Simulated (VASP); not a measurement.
# SiC in VASP: single point with LDA

Aim: the single point of SiC with LDA.

All numbers are computed with VASP 6.6.1; they aren't measurements. Logs are shortened: lines on timing, memory, paths and dates and some standing lists are left out, and cuts for length are marked.

**1. The cell of the first run**

The cell holds a slab with vacuum, 8 atoms: a = 6.109 Å, b = 6.109 Å, c = 19.400 Å, α = 90.00°, β = 90.00°, γ = 120.00°.

**2. Single point, LDA**

Input file INCAR:

```
ALGO = Normal ; DIPOL = 0.5 0.5 0.378
EDIFF = 1E-6 ; ENCUT = 520
GGA_COMPAT = F ; IDIPOL = 3
ISIF = 2 ; ISMEAR = 0
LASPH = T ; LCHARG = T
LDIPOL = T ; LELF = T
LREAL = F ; LVACPOTAV = T
LVHAR = T ; LWAVE = F
NBANDS = 26 ; NELM = 120
NELMDL = -8 ; PREC = Accurate
SIGMA = 0.04
```

Input file KPOINTS:

```
k-points
0
Gamma
  6 6 1
```

Input file POSCAR:

```
SiC
1.0
    6.1088266134      0.0000000000      0.0000000000
   -3.0544133067      5.2903990345      0.0000000000
    0.0000000000      0.0000000000     19.4000000000
Si C
4 4
Direct
    0.1666666667      0.3333333333      0.3792199540
    0.1687640735      0.8342070310      0.3792176786
    0.6676544736      0.3332210584      0.3778247539
    0.6675374876      0.8321143612      0.3792094940
    0.3343404070      0.1678657535      0.3776225196
    0.3343231360      0.6665496704      0.3788773673
    0.8330060781      0.1652574190      0.3776158467
    0.8356214501      0.6665379417      0.3776143904
```

Potentials or basis: VASP PAW LDA potentials, release 64 (Si, C).

Command:

```
$ cat potpaw_LDA.64/Si/POTCAR potpaw_LDA.64/C/POTCAR > POTCAR
$ mpirun -np 1 vasp_std > vasp.out
```

OUTCAR:

```text
EDIFF = 1E-6
   ENCUT = 520
   ISIF = 2
   ISMEAR = 0
   LASPH = T
   LREAL = F
   NELM = 120
   NELMDL = -8
   PREC = Accurate

 ion  position               nearest neighbor table
   1  0.167  0.333  0.379-   5 1.76   6 1.76   7 1.77   3 3.05   2 3.05   4 3.05   4 3.06   2 3.06
                             3 3.06
   2  0.169  0.834  0.379-   8 1.76   6 1.76   5 1.77   3 3.05   4 3.05   1 3.05   1 3.06   4 3.06
                             3 3.06
   3  0.668  0.333  0.378-   5 1.76   7 1.76   8 1.76   4 3.05   2 3.05   1 3.05   1 3.06   2 3.06
                             4 3.06
   4  0.668  0.832  0.379-   7 1.76   6 1.76   8 1.77   3 3.05   2 3.05   1 3.05   1 3.06   2 3.06
                             3 3.06
   5  0.334  0.168  0.378-   1 1.76   3 1.76   2 1.77
   6  0.334  0.667  0.379-   4 1.76   1 1.76   2 1.76
   7  0.833  0.165  0.378-   4 1.76   3 1.76   1 1.77
   8  0.836  0.667  0.378-   2 1.76   3 1.76   4 1.77

  LATTYP: Found a hexagonal cell.
 ALAT       =     6.1088266134
 C/A-ratio  =     3.1757326288

  Lattice vectors:

 A1 = (   6.1088266134,   0.0000000000,   0.0000000000)
 A2 = (  -3.0544133067,   5.2903990345,   0.0000000000)
 A3 = (   0.0000000000,   0.0000000000,  19.4000000000)

Analysis of symmetry for initial positions (statically):
=====================================================================
 Subroutine PRICEL returns:
 Original cell was already a primitive cell.

 Routine SETGRP: Setting up the symmetry group for a
 hexagonal supercell.

 Subroutine GETGRP returns: Found  1 space group operations
 (whereof  1 operations were pure point group operations)
 out of a pool of 24 trial point group operations.

The static configuration has the point symmetry C_1 .

Analysis of symmetry for dynamics (positions and initial velocities):
=====================================================================
 Subroutine PRICEL returns:
 Original cell was already a primitive cell.

 Routine SETGRP: Setting up the symmetry group for a
 hexagonal supercell.

 Subroutine GETGRP returns: Found  1 space group operations
 (whereof  1 operations were pure point group operations)
 out of a pool of 24 trial point group operations.

The dynamic configuration has the point symmetry C_1 .

 Subroutine INISYM returns: Found  1 space group operations
 (whereof  1 operations are pure point group operations),
 and found     1 'primitive' translations

----------------------------------------------------------------------------------------

                                     Primitive cell

  volume of cell :     626.9717

  direct lattice vectors                    reciprocal lattice vectors
     6.108826613  0.000000000  0.000000000     0.163697558  0.094510829  0.000000000
    -3.054413307  5.290399035  0.000000000     0.000000000  0.189021659  0.000000000
     0.000000000  0.000000000 19.400000000     0.000000000  0.000000000  0.051546392

  length of vectors
     6.108826613  6.108826613 19.400000000     0.189021659  0.189021659  0.051546392

  position of ions in fractional coordinates (direct lattice)
     0.166666667  0.333333333  0.379219954
     0.168764074  0.834207031  0.379217679
     0.667654474  0.333221058  0.377824754
     0.667537488  0.832114361  0.379209494
     0.334340407  0.167865754  0.377622520
     0.334323136  0.666549670  0.378877367
     0.833006078  0.165257419  0.377615847
     0.835621450  0.666537942  0.377614390

  ion indices of the primitive-cell ions
   primitive index   ion index
                 1           1
                 2           2
                 3           3
                 4           4
                 5           5
                 6           6
                 7           7
                 8           8

----------------------------------------------------------------------------------------

 KPOINTS: k-points

Automatic generation of k-mesh.
 Grid dimensions read from file:
 generate k-points for:    6    6    1

 Generating k-lattice:

  Cartesian coordinates                     Fractional coordinates (reciprocal lattice)
     0.027282926  0.015751805  0.000000000     0.166666667  0.000000000  0.000000000
     0.000000000  0.031503610  0.000000000     0.000000000  0.166666667  0.000000000
     0.000000000  0.000000000  0.051546392     0.000000000  0.000000000  1.000000000

  Length of vectors
     0.031503610  0.031503610  0.051546392

  Shift w.r.t. Gamma in fractional coordinates (k-lattice)
     0.000000000  0.000000000  0.000000000

 Subroutine IBZKPT returns following result:
 ===========================================

 Found     20 irreducible k-points:

 Following reciprocal coordinates:
            Coordinates               Weight
  0.000000  0.000000  0.000000      1.000000
  0.166667 -0.000000  0.000000      2.000000
  0.000000  0.166667  0.000000      2.000000
 -0.166667  0.166667  0.000000      2.000000
  0.333333  0.000000  0.000000      2.000000
  0.000000  0.333333  0.000000      2.000000
[... 12 lines left out ...]
  0.500000 -0.166667  0.000000      2.000000
  0.333333  0.333333  0.000000      2.000000
   k-points           NKPTS =     20   k-points in BZ     NKDIM =     20   number of bands    NBANDS=     26
   number of dos      NEDOS =    301   number of ions     NIONS =      8
   total plane-waves  NPLWV = 331776
   dimension x,y,z NGX =    48 NGY =   48 NGZ =  144
   dimension x,y,z NGXF=    96 NGYF=   96 NGZF=  288
   ions per type =               4   4
   NGX,Y,Z   is equivalent  to a cutoff of  13.06, 13.06, 12.34 a.u.
   NGXF,Y,Z  is equivalent  to a cutoff of  26.13, 26.13, 24.68 a.u.
 SYSTEM =  unknown system
   PREC   = accura    normal or accurate (medium, high low for compatibility)
   ISTART =      0    job   : 0-new  1-cont  2-samecut
   ICHARG =      2    charge: 1-file 2-atom 10-const
   ISPIN  =      1    spin polarized calculation?
   LNONCOLLINEAR =      F non collinear calculations
   LSORBIT =      F    spin-orbit coupling
   LASPH  =      T    aspherical Exc in radial PAW
   ENCUT  =  520.0 eV  38.22 Ry    6.18 a.u.  11.36 11.36 36.07*2*pi/ulx,y,z
   NELM   =    120;   NELMIN=  2; NELMDL= -8     # of ELM steps
   EDIFF  = 0.1E-05   stopping-criterion for ELM
   LREAL  =      F    real-space projection
   EDIFFG = 0.1E-04   stopping-criterion for IOM
   NSW    =      0    number of steps for IOM
   IBRION =     -1    ionic relax: 0-MD 1-quasi-New 2-CG
   NFREE  =      0    steps in history (QN), initial steepest desc. (CG)
   ISIF   =      2    stress and relaxation
   ISYM   =      2    0-nonsym 1-usesym 2-fastsym
   POTIM  = 0.5000    time-step for ionic-motion
   TEBEG  =    0.0;   TEEND  =   0.0 temperature during run
   PSTRESS=    0.0 pullay stress
   NELECT =      32.0000    total number of electrons
   NUPDOWN=      -1.0000    fix difference up-down
   EMIN   =  10.00;   EMAX   =-10.00  energy-range for DOS
   EFERMI =   0.00;   METHOD = LEGACY
   ISMEAR =     0;   SIGMA  =   0.04  broadening in eV -4-tet -1-fermi 0-gaus
   EFERMI_NEDOS =   21; number of points for ismear=-14 and -15
   IALGO  =     38    algorithm
   IMIX   =      4    mixing-type and parameters
     AMIX     =   0.40;   BMIX     =  1.00
     AMIX_MAG =   1.60;   BMIX_MAG =  1.00
  volume/ion in A,a.u.               =      78.37       528.88
  Fermi-wavevector in a.u.,A,eV,Ry     =   0.607261  1.147557  5.017368  0.368766
  Thomas-Fermi vector in A             =   1.661658
   LORBIT       =      0    0 simple, 1 ext, 2 COOP (PROOUT), +10 PAW based schemes
   GGA     = CA    functional components
   LHFCALC =     F    Hartree Fock is set to
   AEXX    =    0.0000 exact exchange contribution
   IVDW    =     0    specifies the selected vdW correction
   LEPSILON=     F    determine dielectric tensor
   LRPA    =     F    only Hartree local field effects (RPA)
 non-spin polarized calculation
 Gauss-broadening in eV      SIGMA  =   0.04
  energy-cutoff  :      520.00
  volume of cell :      626.97
 maximum number of plane-waves:     16916
 NGX is ok and might be reduce to    48
   NGX = 23   NGY = 23   NGZ = 73

 number of electron      31.9999998 magnetization

 dipolmoment           0.000000      0.000000     -0.017927 electrons x Angstroem

 Free energy of the ion-electron system (eV)
  ---------------------------------------------------
  ext. energy  EPLUGINS =         0.00000000
  ---------------------------------------------------
  free energy    TOTEN  =       -61.37740091 eV

  energy without entropy =      -61.37740091  energy(sigma->0) =      -61.37740091

 E-fermi :  -3.3137     XC(G=0):  -2.3075

 val. band max:       -3.5089232420   @ k =   0.3333   0.3333   0.0000
 cond. band min:      -0.9733538942   @ k =   0.0000   0.0000   0.0000
 fundamental gap:      2.5355693478
 Fermi energy:        -3.3137100324

 k-point     1 :       0.0000    0.0000    0.0000
  band No.  band energies     occupation
      1     -17.2348      2.00000
      2     -14.1273      2.00000
      3     -14.1186      2.00000
      4     -14.1185      2.00000
      5     -11.4625      2.00000
      6     -11.4624      2.00000
[... 18 lines left out ...]
     25       1.8348      0.00000
     26       2.7255      0.00000

 k-point     2 :       0.1667   -0.0000    0.0000
  band No.  band energies     occupation
      1     -17.1167      2.00000
      2     -14.6035      2.00000
      3     -14.2005      2.00000
      4     -14.1928      2.00000
      5     -11.2095      2.00000
      6     -11.2008      2.00000
[... 18 lines left out ...]
     25       1.9869      0.00000
[... 492 lines left out ...]
     25       2.7220      0.00000
     26       3.0315      0.00000

 k-point    20 :       0.3333    0.3333    0.0000
  band No.  band energies     occupation
      1     -15.8681      2.00000
      2     -15.8622      2.00000
      3     -15.8595      2.00000
      4     -13.4921      2.00000
      5     -10.7469      2.00000
      6      -9.2972      2.00000
[... 18 lines left out ...]
     25       3.1207      0.00000
     26       3.1239      0.00000

------------------------ aborting loop because EDIFF is reached ----------------------------------------

  FORCE on cell =-STRESS in cart. coord.  units (eV):
  Direction    XX          YY          ZZ          XY          YZ          ZX
  --------------------------------------------------------------------------------------
  -------------------------------------------------------------------------------------
  Total        2.1857787      2.1856122     -0.0414921      0.0000075     -0.0000161      0.0000142
  in kB        5.5855869      5.5851614     -0.1060299      0.0000192     -0.0000410      0.0000363
  external PRESSURE =       3.6882394 kB  Pullay stress =       0.0000000 kB

 VOLUME and BASIS-vectors are now :
 -----------------------------------------------------------------------------
  energy-cutoff  :      520.00
  volume of cell :      626.97
      direct lattice vectors                 reciprocal lattice vectors
     6.108826613  0.000000000  0.000000000     0.163697558  0.094510829  0.000000000
    -3.054413307  5.290399035  0.000000000     0.000000000  0.189021659  0.000000000
     0.000000000  0.000000000 19.400000000     0.000000000  0.000000000  0.051546392

 POSITION                                       TOTAL-FORCE (eV/Angst)
 -----------------------------------------------------------------------------------
      0.00000      1.76347      7.35687        -0.016233     -0.036282     -0.150551
     -1.51706      4.41329      7.35682        -0.023758      0.031726     -0.150274
      3.06079      1.76287      7.32980         0.000232      0.000260      0.009125
      1.53625      4.40222      7.35666         0.039740      0.004545     -0.149321
      1.52970      0.88808      7.32588         0.038315     -0.091018      0.113968
      0.00640      3.52631      7.35022        -0.000249      0.000001      0.099070
      4.58393      0.87428      7.32575         0.059988      0.078631      0.114021
      3.06878      3.52625      7.32572        -0.098036      0.012138      0.113962
 -----------------------------------------------------------------------------------
    total drift:                                0.000240     -0.000033      0.000279

  FREE ENERGIE OF THE ION-ELECTRON SYSTEM (eV)
  ---------------------------------------------------
  free  energy   TOTEN  =       -61.3774009112 eV

  energy  without entropy=      -61.3774009112  energy(sigma->0) =      -61.37740091

 vacuum level on the upper side and lower side of the slab         1.711         1.811
```

Run time: 12 min. Hardware: 1 thread of Oxide Virtual Turin-like, shared host; peak memory 0.61 GiB.

Results:

* Free energy: -61.3774 eV
* Largest force: 0.156 eV/Å
* Band gap on the k mesh: 2.54 eV

Forces in eV/Å, atoms in the order of the input:
```
Si  -0.016 -0.036 -0.151
Si  -0.024  0.032 -0.150
Si   0.000  0.000  0.009
Si   0.040  0.005 -0.149
C    0.038 -0.091  0.114
C    0.000  0.000  0.099
C    0.060  0.079  0.114
C   -0.098  0.012  0.114
```
